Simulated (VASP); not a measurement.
# TeAu16S7 (a cell with a defect) in VASP: electric field gradients with r2SCAN

Aim: the electric field gradients of TeAu16S7 (a cell with a defect) with r2SCAN.

Program: VASP 6.6.1. These are calculated values, not measurements. Logs are shortened: lines on timing, memory, paths and dates and some standing lists are left out, and cuts for length are marked.

### 1 The cell of the first run

The cell holds a defect, 24 atoms: a = 8.696 Å, b = 8.696 Å, c = 8.696 Å, α = 109.47°, β = 109.47°, γ = 109.47°.

### 2 Electric field gradients, r2SCAN

The input, POSCAR:

```
TeAu16S7
1.0
   -5.0205700000      5.0205700000      5.0205700000
    5.0205700000     -5.0205700000      5.0205700000
    5.0205700000      5.0205700000     -5.0205700000
Te S Au
1 7 16
Direct
    0.0000000000      0.0000000000      0.0000000000
    0.5000000000      0.5000000000      0.0000000000
    0.5000000000      0.0000000000      0.5000000000
    0.0000000000      0.5000000000      0.5000000000
    0.5242447639      0.5242447639      0.5242447639
    0.0000000000      0.0000000000      0.4757552361
    0.0000000000      0.4757552361      0.0000000000
    0.4757552361      0.0000000000      0.0000000000
    0.2756155772      0.2756155772      0.2756155772
    0.7488938295      0.7488938295      0.2406658884
    0.7488938295      0.2406658884      0.7488938295
    0.2406658884      0.7488938295      0.7488938295
    0.7593341116      0.5082279411      0.5082279411
    0.2511061705      0.0000000000      0.4917720589
    0.2511061705      0.4917720589      0.0000000000
    0.7243844228      0.0000000000      0.0000000000
    0.5082279411      0.5082279411      0.7593341116
    0.0000000000      0.0000000000      0.7243844228
    0.0000000000      0.4917720589      0.2511061705
    0.4917720589      0.0000000000      0.2511061705
    0.5082279411      0.7593341116      0.5082279411
    0.0000000000      0.2511061705      0.4917720589
    0.0000000000      0.7243844228      0.0000000000
    0.4917720589      0.2511061705      0.0000000000
```

The input, INCAR.step1:

```
PREC = Accurate
ENCUT = 520
ISMEAR = -1
SIGMA = 0.01
LREAL = Auto
LASPH = T
NELM = 100
NBANDS = 130
GGA = PE
ALGO = Normal
EDIFF = 1E-4
LWAVE = T
LCHARG = F
```

The input, INCAR.step2:

```
PREC = Accurate
ENCUT = 520
EDIFF = 1E-8
ISMEAR = -1
SIGMA = 0.01
LREAL = Auto
LASPH = T
NELM = 100
ALGO = Normal
ISIF = 2
LWAVE = F
LCHARG = F
METAGGA = R2SCAN
LMIXTAU = T
LEFG = T
NBANDS = 130
ISTART = 1
```

The input, KPOINTS:

```
regular mesh
0
Gamma
  3 3 3
```

Potentials or basis: VASP PAW PBE potentials, release 64 (Te, S, Au).

Launch:

```console
> cat potpaw_PBE.64/Te/POTCAR potpaw_PBE.64/S/POTCAR potpaw_PBE.64/Au/POTCAR > POTCAR
> cp INCAR.step1 INCAR
> mpirun -np 1 vasp_std > vasp.out
> cp INCAR.step2 INCAR
> mpirun -np 1 vasp_std > vasp.out
```

OUTCAR:

```text
PREC = Accurate
   ENCUT = 520
   EDIFF = 1E-8
   ISMEAR = -1
   LREAL = Auto
   LASPH = T
   NELM = 100
   ISIF = 2
   METAGGA = R2SCAN
   ISTART = 1

 ion  position               nearest neighbor table
   1  0.000  0.000  0.000-   9 2.40  16 2.40  18 2.40  23 2.40
   2  0.500  0.500  0.000-  15 2.14  24 2.14  10 2.14  17 2.14
   3  0.500  0.000  0.500-  14 2.14  20 2.14  11 2.14  21 2.14
   4  0.000  0.500  0.500-  19 2.14  22 2.14  12 2.14  13 2.14
   5  0.524  0.524  0.524-  13 2.14  17 2.14  21 2.14   9 2.16
   6  0.000  0.000  0.476-  10 2.14  14 2.14  22 2.14  18 2.16
   7  0.000  0.476  0.000-  11 2.14  15 2.14  19 2.14  23 2.16
   8  0.476  0.000  0.000-  12 2.14  20 2.14  24 2.14  16 2.16
   9  0.276  0.276  0.276-   5 2.16   1 2.40  13 3.44  17 3.44  21 3.44  20 3.50  19 3.50  14 3.50
                            15 3.50  22 3.50  24 3.50
  10  0.749  0.749  0.241-   6 2.14   2 2.14  17 3.42  18 3.44  16 3.50  23 3.50  15 3.54  24 3.54
                            14 3.57  22 3.57
  11  0.749  0.241  0.749-   7 2.14   3 2.14  21 3.42  23 3.44  16 3.50  18 3.50  20 3.54  14 3.54
                            15 3.57  19 3.57
  12  0.241  0.749  0.749-   8 2.14   4 2.14  13 3.42  16 3.44  18 3.50  23 3.50  19 3.54  22 3.54
                            24 3.57  20 3.57
  13  0.759  0.508  0.508-   5 2.14   4 2.14  12 3.42   9 3.44  18 3.50  23 3.50  19 3.54  22 3.54
[... 9 lines left out ...]
  18  0.000  0.000  0.724-   6 2.16   1 2.40  10 3.44  14 3.44  22 3.44  15 3.50  24 3.50  13 3.50
                            21 3.50  11 3.50  12 3.50
  19  0.000  0.492  0.251-   7 2.14   4 2.14  22 3.42  23 3.44   9 3.50  16 3.50  12 3.54  13 3.54
                            15 3.57  11 3.57
  20  0.492  0.000  0.251-   8 2.14   3 2.14  14 3.42  16 3.44   9 3.50  23 3.50  11 3.54  21 3.54
                            24 3.57  12 3.57
  21  0.508  0.759  0.508-   5 2.14   3 2.14  11 3.42   9 3.44  16 3.50  18 3.50  20 3.54  14 3.54
                            13 3.57  17 3.57
  22  0.000  0.251  0.492-   6 2.14   4 2.14  19 3.42  18 3.44  16 3.50   9 3.50  12 3.54  13 3.54
                            14 3.57  10 3.57
  23  0.000  0.724  0.000-   7 2.16   1 2.40  11 3.44  15 3.44  19 3.44  14 3.50  13 3.50  20 3.50
                            17 3.50  10 3.50  12 3.50
  24  0.492  0.251  0.000-   8 2.14   2 2.14  15 3.42  16 3.44  18 3.50   9 3.50  10 3.54  17 3.54
                            20 3.57  12 3.57

  LATTYP: Found a body centered cubic cell.
 ALAT       =    10.0411400000

  Lattice vectors:

 A1 = (  -5.0205700000,   5.0205700000,   5.0205700000)
 A2 = (   5.0205700000,  -5.0205700000,   5.0205700000)
 A3 = (   5.0205700000,   5.0205700000,  -5.0205700000)

Analysis of symmetry for initial positions (statically):
=====================================================================
 Subroutine PRICEL returns:
 Original cell was already a primitive cell.

 Routine SETGRP: Setting up the symmetry group for a
 body centered cubic supercell.

 Subroutine GETGRP returns: Found 24 space group operations
 (whereof 24 operations were pure point group operations)
 out of a pool of 48 trial point group operations.

The static configuration has the point symmetry T_d .

Analysis of symmetry for dynamics (positions and initial velocities):
=====================================================================
 Subroutine PRICEL returns:
 Original cell was already a primitive cell.

 Routine SETGRP: Setting up the symmetry group for a
 body centered cubic supercell.

 Subroutine GETGRP returns: Found 24 space group operations
 (whereof 24 operations were pure point group operations)
 out of a pool of 48 trial point group operations.

The dynamic configuration has the point symmetry T_d .

 Subroutine INISYM returns: Found 24 space group operations
 (whereof 24 operations are pure point group operations),
 and found     1 'primitive' translations

----------------------------------------------------------------------------------------

                                     Primitive cell

  volume of cell :     506.1964

  direct lattice vectors                    reciprocal lattice vectors
    -5.020570000  5.020570000  5.020570000     0.000000000  0.099590286  0.099590286
     5.020570000 -5.020570000  5.020570000     0.099590286  0.000000000  0.099590286
[... 122 lines left out ...]
   EFERMI =   0.00;   METHOD = LEGACY
   ISMEAR =    -1;   SIGMA  =   0.01  broadening in eV -4-tet -1-fermi 0-gaus
   EFERMI_NEDOS =   21; number of points for ismear=-14 and -15
   IALGO  =     38    algorithm
   IMIX   =      4    mixing-type and parameters
     AMIX     =   0.40;   BMIX     =  1.00
     AMIX_MAG =   1.60;   BMIX_MAG =  1.00
  volume/ion in A,a.u.               =      21.09       142.33
  Fermi-wavevector in a.u.,A,eV,Ry     =   1.247530  2.357491 21.175185  1.556332
  Thomas-Fermi vector in A             =   2.381658
   LORBIT       =      0    0 simple, 1 ext, 2 COOP (PROOUT), +10 PAW based schemes
   METAGGA = R2SCAN    functional components
   LHFCALC =     F    Hartree Fock is set to
   AEXX    =    0.0000 exact exchange contribution
   IVDW    =     0    specifies the selected vdW correction
   LEPSILON=     F    determine dielectric tensor
   LRPA    =     F    only Hartree local field effects (RPA)
 non-spin polarized calculation
  energy-cutoff  :      520.00
  volume of cell :      506.20
 maximum number of plane-waves:     13652
 NGX is ok and might be reduce to    70
   NGX = 33   NGY = 33   NGZ = 33

 number of electron     223.9999987 magnetization

 Free energy of the ion-electron system (eV)
  ---------------------------------------------------
  ext. energy  EPLUGINS =         0.00000000
  ---------------------------------------------------
  free energy    TOTEN  =      -886.96372339 eV

  energy without entropy =     -886.96372339  energy(sigma->0) =     -886.96372339

 E-fermi :   5.4814     XC(G=0): -11.2171

 val. band max:        5.2513925449   @ k =   0.0000   0.0000   0.0000
 cond. band min:       6.9261932664   @ k =   0.0000   0.0000   0.0000
 fundamental gap:      1.6748007215
 Fermi energy:         5.4813884809

 k-point     1 :       0.0000    0.0000    0.0000
  band No.  band energies     occupation
      1     -10.8851      2.00000
      2     -10.0660      2.00000
      3     -10.0660      2.00000
      4     -10.0012      2.00000
      5     -10.0012      2.00000
      6     -10.0012      2.00000
[... 497 lines left out ...]
    123      10.3942      0.00000
    124      10.4442      0.00000
 [bands above 124 left out]

------------------------ aborting loop because EDIFF is reached ----------------------------------------

  FORCE on cell =-STRESS in cart. coord.  units (eV):
  Direction    XX          YY          ZZ          XY          YZ          ZX
  --------------------------------------------------------------------------------------
  -------------------------------------------------------------------------------------
  Total       72.8684035     72.8684035     72.8684035      0.0000000     -0.0000000      0.0000000
  in kB      230.6379482    230.6379482    230.6379482      0.0000000     -0.0000000      0.0000000
  external PRESSURE =     230.6379482 kB  Pullay stress =       0.0000000 kB

 VOLUME and BASIS-vectors are now :
 -----------------------------------------------------------------------------
  energy-cutoff  :      520.00
  volume of cell :      506.20
      direct lattice vectors                 reciprocal lattice vectors
    -5.020570000  5.020570000  5.020570000     0.000000000  0.099590286  0.099590286
     5.020570000 -5.020570000  5.020570000     0.099590286  0.000000000  0.099590286
     5.020570000  5.020570000 -5.020570000     0.099590286  0.099590286  0.000000000

 POSITION                                       TOTAL-FORCE (eV/Angst)
 -----------------------------------------------------------------------------------
      0.00000      0.00000      0.00000         0.000000     -0.000000     -0.000000
      0.00000      0.00000      5.02057         0.000000     -0.000000     -0.000000
      0.00000      5.02057      0.00000         0.000000     -0.000000     -0.000000
      5.02057      0.00000      0.00000         0.000000     -0.000000     -0.000000
      2.63201      2.63201      2.63201         0.008512      0.008512      0.008512
      2.38856      2.38856     -2.38856        -0.008512     -0.008512      0.008512
[... 16 lines left out ...]
      3.63682     -3.63682      3.63682         0.061811     -0.061811      0.061811
     -1.20828      1.20828      3.72967        -0.001243      0.001243      0.005526
 -----------------------------------------------------------------------------------
    total drift:                                0.000001      0.000001      0.000002

  FREE ENERGIE OF THE ION-ELECTRON SYSTEM (eV)
  ---------------------------------------------------
  free  energy   TOTEN  =      -886.9637233885 eV

  energy  without entropy=     -886.9637233885  energy(sigma->0) =     -886.96372339

 Electric field gradients (V/A^2)
---------------------------------------------------------------------
 ion       V_xx      V_yy      V_zz      V_xy      V_xz      V_yz
---------------------------------------------------------------------
   1      -0.000     0.000    -0.000     0.000     0.000     0.000
   2      -1.070    -1.070     2.140    -0.000    -0.000    -0.000
   3      -1.070     2.140    -1.070    -0.000    -0.000    -0.000
   4       2.140    -1.070    -1.070    -0.000    -0.000    -0.000
   5      -0.000     0.000    -0.000    -2.778    -2.778    -2.778
   6       0.000     0.000    -0.000    -2.779     2.778     2.778
[... 16 lines left out ...]
  23      -0.000     0.000    -0.000   504.299  -504.298   504.299
  24      48.836    48.836   -97.672   510.066  -554.022   554.023
---------------------------------------------------------------------

 Electric field gradients after diagonalization (V/A^2)
 (convention: |V_zz| > |V_xx| > |V_yy|)
----------------------------------------------------------------------
 ion       V_xx      V_yy      V_zz     asymmetry (V_yy - V_xx)/ V_zz
----------------------------------------------------------------------
   1      -0.000    -0.000     0.000       0.000
   2      -1.070    -1.069     2.140       0.000
   3      -1.070    -1.069     2.140       0.000
   4      -1.070    -1.069     2.140       0.000
   5       2.778     2.778    -5.556       0.000
   6       2.779     2.778    -5.556       0.000
[... 16 lines left out ...]
  23     504.299   504.298 -1008.597       0.000
  24     558.901   524.866 -1083.767       0.031
----------------------------------------------------------------------

           NMR quadrupolar parameters

 Cq : quadrupolar parameter    Cq=e*Q*V_zz/h
 eta: asymmetry parameters     (V_yy - V_xx)/ V_zz
 Q  : nuclear electric quadrupole moment in mb (millibarn)
----------------------------------------------------------------------
 ion       Cq(MHz)       eta       Q (mb)
----------------------------------------------------------------------
   1       0.000       0.000       1.000
   2       0.005       0.000       1.000
   3       0.005       0.000       1.000
   4       0.005       0.000       1.000
   5      -0.013       0.000       1.000
   6      -0.013       0.000       1.000
[... 16 lines left out ...]
  23      -2.439       0.000       1.000
  24      -2.621       0.031       1.000
----------------------------------------------------------------------
```

It took 50 min on 1 thread of AMD EPYC 7R13 (Zen 3), shared host; peak memory 0.87 GiB.

What came out:

* Free energy: -886.9637 eV
* Pressure: 23.1 GPa
* Largest force: 0.107 eV/Å
* Band gap on the k mesh: 1.67 eV
* Largest electric field gradient by atom: Te -0.0; S +2.1, -5.6 (each value once); Au -1008.6, -1083.8 (each value once) V/Å²

Forces on the atoms (eV/Å):
```
Te   0.000  0.000  0.000
S    0.000  0.000  0.000
S    0.000  0.000  0.000
S    0.000  0.000  0.000
S    0.009  0.009  0.009
S   -0.009 -0.009  0.009
S   -0.009  0.009 -0.009
S    0.009 -0.009 -0.009
Au  -0.062 -0.062 -0.062
Au   0.001  0.001 -0.006
Au   0.001 -0.006  0.001
Au  -0.006  0.001  0.001
Au  -0.006 -0.001 -0.001
Au   0.001  0.006 -0.001
Au   0.001 -0.001  0.006
Au  -0.062  0.062  0.062
Au  -0.001 -0.001 -0.006
Au   0.062  0.062 -0.062
Au   0.006 -0.001  0.001
Au  -0.001  0.006  0.001
Au  -0.001 -0.006 -0.001
Au   0.006  0.001 -0.001
Au   0.062 -0.062  0.062
Au  -0.001  0.001  0.006
```

Electric field gradients, principal values (V/Å²):
```csv
atom,least,middle,greatest (by size)
1 Te,0.000,0.000,0.000
2 S,-1.069,-1.070,2.140
3 S,-1.069,-1.070,2.140
4 S,-1.069,-1.070,2.140
5 S,2.778,2.778,-5.556
6 S,2.778,2.779,-5.556
7 S,2.778,2.779,-5.556
8 S,2.778,2.779,-5.556
9 Au,504.299,504.299,-1008.597
10 Au,524.866,558.901,-1083.766
11 Au,524.866,558.901,-1083.766
12 Au,524.866,558.901,-1083.766
13 Au,524.867,558.901,-1083.767
14 Au,524.866,558.901,-1083.767
15 Au,524.866,558.901,-1083.767
16 Au,504.298,504.299,-1008.597
17 Au,524.867,558.901,-1083.767
18 Au,504.298,504.299,-1008.597
19 Au,524.866,558.901,-1083.767
20 Au,524.866,558.901,-1083.767
21 Au,524.867,558.901,-1083.767
22 Au,524.866,558.901,-1083.767
23 Au,504.298,504.299,-1008.597
24 Au,524.866,558.901,-1083.767
```

Caveat: without QUAD_EFG the Cq values of the log hold for a quadrupole moment of 1 mb, not for the nuclei; the PAW data sets were made with another functional, which shifts forces and pressure a little; spin-orbit coupling is left out, which moves the levels of the heavy elements.
